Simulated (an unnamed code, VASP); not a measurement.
Al4Ir in VASP and in the unnamed code

The input INCAR:

```
SYSTEM = Al4Ir
PREC = Accurate
ENCUT = 600
EDIFF = 1E-6
ISMEAR = 0
SIGMA = 0.1
LREAL = .FALSE.
LASPH = .TRUE.
NELM = 60
ALGO = Normal
ISIF = 3
LWAVE = .FALSE.
LCHARG = .FALSE.
GGA = PE
IBRION = 2
NSW = 90
EDIFFG = -0.04
```

File KPOINTS:

```
Automatic mesh
0
G
  6 6 6
  0 0 0
```

File POSCAR:

```
Al4Ir
1.0
   -2.6380746400      2.6380746400      2.6380746400
    2.6380746400     -2.6380746400      2.6380746400
    2.6380746400      2.6380746400     -2.6380746400
Al Ir
4 1
Direct
    0.0000000000      0.0000000000      0.5000000000
    0.5000000000      0.0000000000      0.0000000000
    0.5000000000      0.5000000000      0.5000000000
    0.0000000000      0.5000000000      0.0000000000
    0.0000000000      0.0000000000      0.0000000000
```

Input for the unnamed code:

```yaml
crystal:
  lattice:
    - [-2.63807464, 2.63807464, 2.63807464]
    - [2.63807464, -2.63807464, 2.63807464]
    - [2.63807464, 2.63807464, -2.63807464]
  atoms:
    - { symbol: Al, position: [0.0, 0.0, 0.5] }
    - { symbol: Al, position: [0.5, 0.0, 0.0] }
    - { symbol: Al, position: [0.5, 0.5, 0.5] }
    - { symbol: Al, position: [0.0, 0.5, 0.0] }
    - { symbol: Ir, position: [0.0, 0.0, 0.0] }
basis:
  ecutwfc: 420
kpoints:
  mp_grid: { grid: [6, 6, 6] }
hamiltonian:
  xc: pbe
scf:
  occupations: { method: gaussian, width: 0.1 }
  lower_state_search: "off"
output:
  forces: true
  stress: true
  eigenvalues: true
relax:
  adjacent_minimum: "off"
  f_tol: 0.04
  max_steps: 70
  cell: { stress_tol: 0.4 }
```

Change from the starting cell: species swapped into the NiHg4 type (Im-3m, No. 229).

Alike in both runs: task relaxation of cell and atoms; functional PBE; k mesh 6 × 6 × 6; occupations gaussian, width 0.1 eV; no spin polarisation.

```csv
,VASP,unnamed code
version,VASP 6.6.1,unnamed code
potentials or method,"VASP PAW PBE potentials, release 64 (Al, Ir), cutoff 600 eV","scalar-relativistic, plane waves, PAW"
valence electrons in the cell,21,29
```

The unnamed code gave:

| Item | Value |
| --- | --- |
| gap on the k mesh at the Fermi level, each at its own relaxed structure (eV) | none |
| relaxed volume (Å³/atom) | 19.22 |
| relaxed cell length with the largest relative difference (Å) | 4.997 |

Question: Estimate VASP's values.

Answer: gap on the k mesh at the Fermi level, each at its own relaxed structure (eV): none; relaxed volume (Å³/atom): 19.19; relaxed cell length with the largest relative difference (Å): 4.995.

A gap of «none» marks a metal or a gap that the smearing closes. VASP's potentials hold 21 valence electrons a cell and the unnamed code's 29, so a difference there can come from the potentials and not from the codes.

Neither program's run includes spin-orbit coupling. Noted on VASP's run: the volume moved by over 15 %.

Time and hardware:

|  | VASP | unnamed code |
| --- | --- | --- |
| wall time | not given | 15 s |
| run on | 1 core | 1 thread |
| processor | Intel Xeon Platinum 8375C (Ice Lake) | Arm Neoverse V1 |
| launch command | `mpirun -np 1 vasp_std > vasp.out` | `dft run input.yaml --threads 1 --pin off --max-ram 2560MiB --backend cpu --events-out ev --progress --plain --runs-dir out` |

Each time is that of a single run on a shared host, so it is rough. The unnamed code's time covers its whole relaxation, of 8 steps. The unnamed code was a development build. These times show the scale of the cost.
